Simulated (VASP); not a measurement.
# PbS2 in VASP: single point with PBEsol

Aim: the single point of PbS2 with PBEsol.

All numbers are computed with VASP 6.6.1; they aren't measurements. Logs are shortened: lines on timing, memory, paths and dates and some standing lists are left out, and cuts for length are marked.

### 1 The cell of the first run

The typed cell holds 12 atoms: a = 5.952 Å, b = 5.949 Å, c = 7.788 Å, α = 90.00°, β = 90.00°, γ = 90.00°.

### 2 Single point, PBEsol

Contents of INCAR:

```
  PREC = Accurate
  ENCUT = 520
  EDIFF = 1E-7
  ISMEAR = -1
  SIGMA = 0.05
  LREAL = F
  LASPH = T
  NELM = 80
  ALGO = Normal
  ISIF = 2
  LWAVE = F
  LCHARG = F
  GGA = PS
  NBANDS = 64
```

Contents of KPOINTS:

```
regular mesh
0
Gamma
  4 4 2
```

Contents of POSCAR:

```
PbS2
1.0
    5.9524384514     -0.0001037507      0.0005987347
   -0.0001438716      5.9487103992      0.0006569313
   -0.0005060797     -0.0005279176      7.7884877037
Pb S
4 8
Direct
    0.6688890998      0.4985582540      0.1162152636
    0.1688330589     -0.0014038198      0.1297170021
    0.6688175597      0.4986055834      0.6296970731
    0.1688745731     -0.0014122157      0.6162393285
    0.5274310867      0.8940181583     -0.1269932075
    0.7734247587      0.1400565294      0.3730163058
    0.2734233356      0.3571304296     -0.1270084918
    0.0274264195      0.6031746945      0.3729895995
    0.5642464092      0.8571100576      0.3729964792
    0.8103017855      0.1031518121      0.8729927392
    0.3102869368      0.3940496517      0.3729916911
    0.0642633803      0.6400753898      0.8729907970
```

Potentials or basis: VASP PAW PBE potentials, release 64 (Pb_d, S).

Run with:

```bash
$ cat potpaw_PBE.64/Pb_d/POTCAR potpaw_PBE.64/S/POTCAR > POTCAR
$ mpirun -np 1 vasp_std > vasp.out
```

OUTCAR:

```text
PREC = Accurate
   ENCUT = 520
   EDIFF = 1E-7
   ISMEAR = -1
   LREAL = F
   LASPH = T
   NELM = 80
   ISIF = 2
   GGA = PS

 ion  position               nearest neighbor table
   1  0.669  0.499  0.116-   6 2.99   9 2.99   8 2.99  11 2.99  10 3.14   5 3.14  12 3.14   7 3.14
                             3 3.79   3 4.00
   2  0.169  0.999  0.130-   7 2.99  12 2.99  10 2.99   5 2.99   8 3.14  11 3.14   6 3.14   9 3.14
                             4 3.79   4 4.00
   3  0.669  0.499  0.630-   9 2.99   6 2.99  11 2.99   8 2.99   5 3.14  10 3.14   7 3.14  12 3.14
                             1 3.79   1 4.00
   4  0.169  0.999  0.616-  12 2.99   7 2.99  10 2.99   5 2.99  11 3.14   8 3.14   9 3.14   6 3.14
                             2 3.79   2 4.00
   5  0.527  0.894  0.873-  10 2.09   2 2.99   4 2.99   1 3.14   3 3.14
   6  0.773  0.140  0.373-   9 2.09   3 2.99   1 2.99   4 3.14   2 3.14
   7  0.273  0.357  0.873-  12 2.09   2 2.99   4 2.99   3 3.14   1 3.14
   8  0.027  0.603  0.373-  11 2.09   3 2.99   1 2.99   2 3.14   4 3.14
   9  0.564  0.857  0.373-   6 2.09   3 2.99   1 2.99   4 3.14   2 3.14
  10  0.810  0.103  0.873-   5 2.09   2 2.99   4 2.99   1 3.14   3 3.14
  11  0.310  0.394  0.373-   8 2.09   3 2.99   1 2.99   4 3.14   2 3.14
  12  0.064  0.640  0.873-   7 2.09   4 2.99   2 2.99   1 3.14   3 3.14

  LATTYP: Found a triclinic cell.
 ALAT       =     8.4155585736
 B/A-ratio  =     0.7068705405
 C/A-ratio  =     1.6904995312
 COS(alpha) =     0.0000114642
 COS(beta)  =     0.5919089976
 COS(gamma) =     0.7068999677

  Lattice vectors:

 A1 = (  -5.9525823230,   5.9488141499,   0.0000581966)
 A2 = (  -0.0001438716,   5.9487103992,   0.0006569313)
 A3 = ( -11.9043708231,   0.0007354190,  -7.7896851731)

Analysis of symmetry for initial positions (statically):
=====================================================================
 Subroutine PRICEL returns:
 Original cell was already a primitive cell.

 Routine SETGRP: Setting up the symmetry group for a
 triclinic supercell.

 Subroutine GETGRP returns: Found  1 space group operations
 (whereof  1 operations were pure point group operations)
 out of a pool of  2 trial point group operations.

The static configuration has the point symmetry C_1 .

Analysis of symmetry for dynamics (positions and initial velocities):
=====================================================================
 Subroutine PRICEL returns:
 Original cell was already a primitive cell.

 Routine SETGRP: Setting up the symmetry group for a
 triclinic supercell.

 Subroutine GETGRP returns: Found  1 space group operations
 (whereof  1 operations were pure point group operations)
 out of a pool of  2 trial point group operations.

The dynamic configuration has the point symmetry C_1 .

 Subroutine INISYM returns: Found  1 space group operations
 (whereof  1 operations are pure point group operations),
 and found     1 'primitive' translations

----------------------------------------------------------------------------------------

                                     Primitive cell

  volume of cell :     275.7852

  direct lattice vectors                    reciprocal lattice vectors
     5.952438451 -0.000103751  0.000598735     0.167998376  0.000004062  0.000010916
    -0.000143872  5.948710399  0.000656931     0.000002929  0.168103660  0.000011395
    -0.000506080 -0.000527918  7.788487704    -0.000012915 -0.000014179  0.128394629

  length of vectors
     5.952438482  5.948710437  7.788487738     0.167998377  0.168103661  0.128394630

  position of ions in fractional coordinates (direct lattice)
     0.668889100  0.498558254  0.116215264
     0.168833059  0.998596180  0.129717002
     0.668817560  0.498605583  0.629697073
     0.168874573  0.998587784  0.616239329
     0.527431087  0.894018158  0.873006793
     0.773424759  0.140056529  0.373016306
     0.273423336  0.357130430  0.872991508
     0.027426420  0.603174694  0.372989600
     0.564246409  0.857110058  0.372996479
     0.810301786  0.103151812  0.872992739
     0.310286937  0.394049652  0.372991691
     0.064263380  0.640075390  0.872990797

  ion indices of the primitive-cell ions
   primitive index   ion index
                 1           1
                 2           2
                 3           3
                 4           4
                 5           5
                 6           6
                 7           7
                 8           8
                 9           9
                10          10
                11          11
                12          12

----------------------------------------------------------------------------------------

 KPOINTS: regular mesh

Automatic generation of k-mesh.
 Grid dimensions read from file:
 generate k-points for:    4    4    2

 Generating k-lattice:

  Cartesian coordinates                     Fractional coordinates (reciprocal lattice)
     0.041999594  0.000001015  0.000002729     0.250000000 -0.000000000  0.000000000
     0.000000732  0.042025915  0.000002849     0.000000000  0.250000000  0.000000000
    -0.000006458 -0.000007090  0.064197314     0.000000000  0.000000000  0.500000000

  Length of vectors
     0.041999594  0.042025915  0.064197315

  Shift w.r.t. Gamma in fractional coordinates (k-lattice)
     0.000000000  0.000000000  0.000000000

 Subroutine IBZKPT returns following result:
 ===========================================

 Found     20 irreducible k-points:

 Following reciprocal coordinates:
            Coordinates               Weight
  0.000000  0.000000  0.000000      1.000000
  0.250000 -0.000000  0.000000      2.000000
  0.500000 -0.000000  0.000000      1.000000
  0.000000  0.250000  0.000000      2.000000
  0.250000  0.250000  0.000000      2.000000
  0.250000 -0.250000 -0.000000      2.000000
[... 12 lines left out ...]
  0.250000  0.500000  0.500000      2.000000
  0.500000  0.500000  0.500000      1.000000
   k-points           NKPTS =     20   k-points in BZ     NKDIM =     20   number of bands    NBANDS=     64
   number of dos      NEDOS =    301   number of ions     NIONS =     12
   total plane-waves  NPLWV = 138240
   dimension x,y,z NGX =    48 NGY =   48 NGZ =   60
   dimension x,y,z NGXF=    96 NGYF=   96 NGZF=  120
   ions per type =               4   8
   NGX,Y,Z   is equivalent  to a cutoff of  13.41, 13.41, 12.81 a.u.
   NGXF,Y,Z  is equivalent  to a cutoff of  26.81, 26.83, 25.61 a.u.
 SYSTEM =  unknown system
   PREC   = accura    normal or accurate (medium, high low for compatibility)
   ISTART =      0    job   : 0-new  1-cont  2-samecut
   ICHARG =      2    charge: 1-file 2-atom 10-const
   ISPIN  =      1    spin polarized calculation?
   LNONCOLLINEAR =      F non collinear calculations
   LSORBIT =      F    spin-orbit coupling
   LASPH  =      T    aspherical Exc in radial PAW
   ENCUT  =  520.0 eV  38.22 Ry    6.18 a.u.  11.07 11.06 14.48*2*pi/ulx,y,z
   NELM   =     80;   NELMIN=  2; NELMDL= -5     # of ELM steps
   EDIFF  = 0.1E-06   stopping-criterion for ELM
   LREAL  =      F    real-space projection
   EDIFFG = 0.1E-05   stopping-criterion for IOM
   NSW    =      0    number of steps for IOM
   IBRION =     -1    ionic relax: 0-MD 1-quasi-New 2-CG
   NFREE  =      0    steps in history (QN), initial steepest desc. (CG)
   ISIF   =      2    stress and relaxation
   ISYM   =      2    0-nonsym 1-usesym 2-fastsym
   POTIM  = 0.5000    time-step for ionic-motion
   TEBEG  =    0.0;   TEEND  =   0.0 temperature during run
   PSTRESS=    0.0 pullay stress
   NELECT =     104.0000    total number of electrons
   NUPDOWN=      -1.0000    fix difference up-down
   EMIN   =  10.00;   EMAX   =-10.00  energy-range for DOS
   EFERMI =   0.00;   METHOD = LEGACY
   ISMEAR =    -1;   SIGMA  =   0.05  broadening in eV -4-tet -1-fermi 0-gaus
   EFERMI_NEDOS =   21; number of points for ismear=-14 and -15
   IALGO  =     38    algorithm
   IMIX   =      4    mixing-type and parameters
     AMIX     =   0.40;   BMIX     =  1.00
     AMIX_MAG =   1.60;   BMIX_MAG =  1.00
  volume/ion in A,a.u.               =      22.98       155.09
  Fermi-wavevector in a.u.,A,eV,Ry     =   1.182757  2.235087 19.033393  1.398915
  Thomas-Fermi vector in A             =   2.319005
   LORBIT       =      0    0 simple, 1 ext, 2 COOP (PROOUT), +10 PAW based schemes
   GGA     = PS    functional components
   LHFCALC =     F    Hartree Fock is set to
   AEXX    =    0.0000 exact exchange contribution
   IVDW    =     0    specifies the selected vdW correction
   LEPSILON=     F    determine dielectric tensor
   LRPA    =     F    only Hartree local field effects (RPA)
 non-spin polarized calculation
  energy-cutoff  :      520.00
  volume of cell :      275.79
 maximum number of plane-waves:      7472
 NGX is ok and might be reduce to    48

 number of electron     103.9999997 magnetization

 Free energy of the ion-electron system (eV)
  ---------------------------------------------------
  ext. energy  EPLUGINS =         0.00000000
  ---------------------------------------------------
  free energy    TOTEN  =       -54.56485169 eV

  energy without entropy =      -54.56470443  energy(sigma->0) =      -54.56477806

 E-fermi :   6.5483     XC(G=0): -10.0997

 val. band max:        6.2469258658   @ k =   0.0000   0.0000   0.0000
 cond. band min:       6.9316738740   @ k =  -0.0000   0.5000   0.5000
 fundamental gap:      0.6847480082
 Fermi energy:         6.5483112126

 k-point     1 :       0.0000    0.0000    0.0000
  band No.  band energies     occupation
      1     -10.9236      2.00000
      2     -10.9025      2.00000
      3     -10.9025      2.00000
      4     -10.8910      2.00000
      5     -10.8718      2.00000
      6     -10.8691      2.00000
[... 56 lines left out ...]
     63      10.0641      0.00000
     64      10.0791      0.00000

 k-point     2 :       0.2500   -0.0000    0.0000
  band No.  band energies     occupation
      1     -10.9080      2.00000
      2     -10.9060      2.00000
      3     -10.8967      2.00000
      4     -10.8867      2.00000
      5     -10.8763      2.00000
      6     -10.8652      2.00000
[... 56 lines left out ...]
     63       9.3696      0.00000
     64      10.0410      0.00000

 k-point     3 :       0.5000   -0.0000    0.0000
  band No.  band energies     occupation
      1     -10.9081      2.00000
      2     -10.9081      2.00000
      3     -10.8784      2.00000
      4     -10.8784      2.00000
      5     -10.8754      2.00000
      6     -10.8754      2.00000
[... 1128 lines left out ...]
     63       9.7245      0.00000
     64       9.7249      0.00000

 k-point    20 :       0.5000    0.5000    0.5000
  band No.  band energies     occupation
      1     -10.8954      2.00000
      2     -10.8954      2.00000
      3     -10.8953      2.00000
      4     -10.8953      2.00000
      5     -10.8547      2.00000
      6     -10.8546      2.00000
[... 56 lines left out ...]
     63       9.5013      0.00000
     64       9.5014      0.00000

------------------------ aborting loop because EDIFF is reached ----------------------------------------

  FORCE on cell =-STRESS in cart. coord.  units (eV):
  Direction    XX          YY          ZZ          XY          YZ          ZX
  --------------------------------------------------------------------------------------
  -------------------------------------------------------------------------------------
  Total       -0.3391829     -0.3171417     -0.0555544      0.0031912     -0.0014397     -0.0007642
  in kB       -1.9704872     -1.8424385     -0.3227441      0.0185393     -0.0083642     -0.0044396
  external PRESSURE =      -1.3785566 kB  Pullay stress =       0.0000000 kB

 VOLUME and BASIS-vectors are now :
 -----------------------------------------------------------------------------
  energy-cutoff  :      520.00
  volume of cell :      275.79
      direct lattice vectors                 reciprocal lattice vectors
     5.952438451 -0.000103751  0.000598735     0.167998376  0.000004062  0.000010916
    -0.000143872  5.948710399  0.000656931     0.000002929  0.168103660  0.000011395
    -0.000506080 -0.000527918  7.788487704    -0.000012915 -0.000014179  0.128394629

 POSITION                                       TOTAL-FORCE (eV/Angst)
 -----------------------------------------------------------------------------------
      3.98139      2.96565      0.90587        -0.000188      0.000190     -0.005585
      1.00476      5.94027      1.01106         0.000153     -0.000150      0.005831
      3.98070      2.96566      4.90512         0.000195      0.000017      0.005893
      1.00476      5.93997      4.80033         0.000073      0.000083     -0.006017
      3.13893      5.31774      6.80031         0.071837      0.039772      0.000007
      4.60355      0.83288      2.90579        -0.039765     -0.072321     -0.000180
      1.62704      2.12398      6.79968        -0.039502      0.072564      0.000095
      0.16298      3.58791      2.90544         0.071998     -0.039594      0.000014
      3.35833      5.09844      2.90598         0.040124      0.072439     -0.000353
      4.82281      0.61308      6.79985        -0.072352     -0.039328      0.000211
      1.84672      2.34386      2.90549        -0.072386      0.039132     -0.000038
      0.38199      3.80716      6.79974         0.039815     -0.072805      0.000123
 -----------------------------------------------------------------------------------
    total drift:                                0.000063     -0.000129     -0.000254

  FREE ENERGIE OF THE ION-ELECTRON SYSTEM (eV)
  ---------------------------------------------------
  free  energy   TOTEN  =       -54.5648516873 eV

  energy  without entropy=      -54.5647044314  energy(sigma->0) =      -54.56477806
```

Run time: 8 min. Hardware: 1 thread of Intel Xeon (Emerald Rapids), shared host; peak memory 0.51 GiB.

Results:

```
Free energy            : -54.5649 eV
Pressure               : -0.1 GPa
Largest force          : 0.083 eV/Å
Band gap on the k mesh : 0.68 eV (least direct gap 1.08 eV)
```

Forces on the atoms (eV/Å):
```
Pb   0.000  0.000 -0.006
Pb   0.000  0.000  0.006
Pb   0.000  0.000  0.006
Pb   0.000  0.000 -0.006
S    0.072  0.040  0.000
S   -0.040 -0.072  0.000
S   -0.040  0.073  0.000
S    0.072 -0.040  0.000
S    0.040  0.072  0.000
S   -0.072 -0.039  0.000
S   -0.072  0.039  0.000
S    0.040 -0.073  0.000
```

Levels at points of the mesh, in eV from the valence-band top:
```
           k point  band 48  band 49  band 50  band 51  band 52  band 53  band 54  band 55  band 56  band 57
(0.00, 0.00, 0.00)    -0.89    -0.89    -0.16    -0.15     0.00     1.08     1.09     1.46     1.46     2.16
(0.50, 0.00, 0.00)    -2.08    -1.61    -1.61    -0.96    -0.96     1.31     1.31     1.72     1.72     2.03
(0.00, 0.50, 0.00)    -2.08    -1.61    -1.61    -0.96    -0.96     1.31     1.31     1.72     1.72     2.04
(0.50, 0.50, 0.00)    -1.51    -1.30    -1.30    -0.58    -0.58     0.84     0.84     1.34     1.34     2.33
(0.00, 0.00, 0.50)    -2.51    -2.05    -2.05    -0.16    -0.16     1.89     1.89     1.89     1.89     2.77
(0.50, 0.00, 0.50)    -1.94    -1.52    -1.52    -0.97    -0.97     0.69     0.69     1.01     1.01     2.54
(0.00, 0.50, 0.50)    -1.94    -1.52    -1.52    -0.97    -0.97     0.68     0.68     1.01     1.01     2.55
(0.50, 0.50, 0.50)    -1.96    -1.08    -1.08    -0.70    -0.70     2.05     2.05     2.14     2.14     2.14
```

Caveat: the PAW data sets were made with another functional, which shifts forces and pressure a little; spin-orbit coupling is left out, which moves the levels of the heavy elements. A k mesh can miss the band edges.
